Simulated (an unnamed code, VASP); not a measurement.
**Two plane-wave programs on In3Sb2As**

File INCAR:

```
ALGO     = Normal         # electronic algorithm
EDIFF    = 1E-6           # SCF threshold, eV
EDIFFG   = -0.04          # ionic threshold
ENCUT    = 600            # plane-wave cutoff, eV
GGA      = PE             # functional
IBRION   = 2              # ionic algorithm
ISIF     = 3              # what is computed and relaxed
ISMEAR   = 0              # smearing method
LASPH    = True           # aspherical terms in the spheres
LCHARG   = False          # write CHGCAR
LREAL    = False          # projectors in reciprocal space
LWAVE    = False          # write WAVECAR
NELM     = 80             # most SCF steps
NSW      = 90             # ionic steps
PREC     = Accurate       # precision mode
SIGMA    = 0.1            # smearing width, eV
```

The input KPOINTS:

```
k-points
0
Gamma
  6 1 6
```

The input POSCAR:

```
In3Sb2As
1.0
    2.9805661500      0.0000000000      0.0000000000
    0.0000000000     17.2094771100      0.0000000000
    0.0000000000      0.0000000000      3.1306666800
In Sb As
3 2 1
Direct
    0.0000000000      0.0000000000      0.0000000000
    0.0000000000      0.3333333300      0.0000000000
    0.0000000000      0.6666666700      0.0000000000
    0.0000000000      0.1666666700      0.7500000000
    0.0000000000      0.8333333300      0.7500000000
    0.0000000000      0.5000000000      0.7500000000
```

Input for the unnamed code:

```yaml
crystal:
  lattice:
    - [2.98056615, 0.0, 0.0]
    - [0.0, 17.20947711, 0.0]
    - [0.0, 0.0, 3.13066668]
  atoms:
    - { symbol: In, position: [0.0, 0.0, 0.0] }
    - { symbol: In, position: [0.0, 0.33333333, 0.0] }
    - { symbol: In, position: [0.0, 0.66666667, 0.0] }
    - { symbol: Sb, position: [0.0, 0.16666667, 0.75] }
    - { symbol: Sb, position: [0.0, 0.83333333, 0.75] }
    - { symbol: As, position: [0.0, 0.5, 0.75] }
basis:
  ecutwfc: 420
kpoints:
  mp_grid: { grid: [6, 1, 6] }
hamiltonian:
  xc: pbe
scf:
  occupations: { method: gaussian, width: 0.1 }
  lower_state_search: "off"
output:
  forces: true
  stress: true
  eigenvalues: true
relax:
  adjacent_minimum: "off"
  f_tol: 0.04
  max_steps: 70
  cell: { stress_tol: 0.4 }
```

Alike in both runs: task relaxation of cell and atoms; functional PBE; k mesh 6 × 1 × 6; occupations gaussian, width 0.1 eV; no spin polarisation.

|  | VASP | unnamed code |
| --- | --- | --- |
| version | VASP 6.6.1 | unnamed code |
| potentials or method | VASP PAW PBE potentials, release 64 (In_d, Sb, As) | scalar-relativistic, plane waves, PAW |
| plane-wave cutoff (eV) | 600 | 420 |
| valence electrons in the cell | 54 | 84 |

The unnamed code gave:

- gap on the k mesh at the Fermi level, each at its own relaxed structure (eV): none
- relaxed volume (Å³/atom): 27.82
- relaxed length of the cell vector where the two differ most in proportion (Å): 18.395

Question: Which values does VASP return?

Answer: gap on the k mesh at the Fermi level, each at its own relaxed structure (eV): none; relaxed volume (Å³/atom): 27.65; relaxed length of the cell vector where the two differ most in proportion (Å): 18.105.

A gap of «none» marks a metal or a gap that the smearing closes. VASP's potentials hold 54 valence electrons a cell and the unnamed code's 84, so a difference there can come from the potentials and not from the codes.

The k mesh is coarse, so the values compare programs but aren't converged. Neither program's run includes spin-orbit coupling.

Run times:

- unnamed code: 167 s of wall time on 1 thread of an Arm Neoverse V1, started by `dft run input.yaml --threads 1 --pin off --max-ram 2560MiB --backend cpu --events-out ev --progress --plain --runs-dir out`.

Each time is that of a single run on a host shared with other jobs, which can slow it. The unnamed code's time covers its whole relaxation, of 9 steps. The unnamed code was a development build. These times show the scale of the cost.
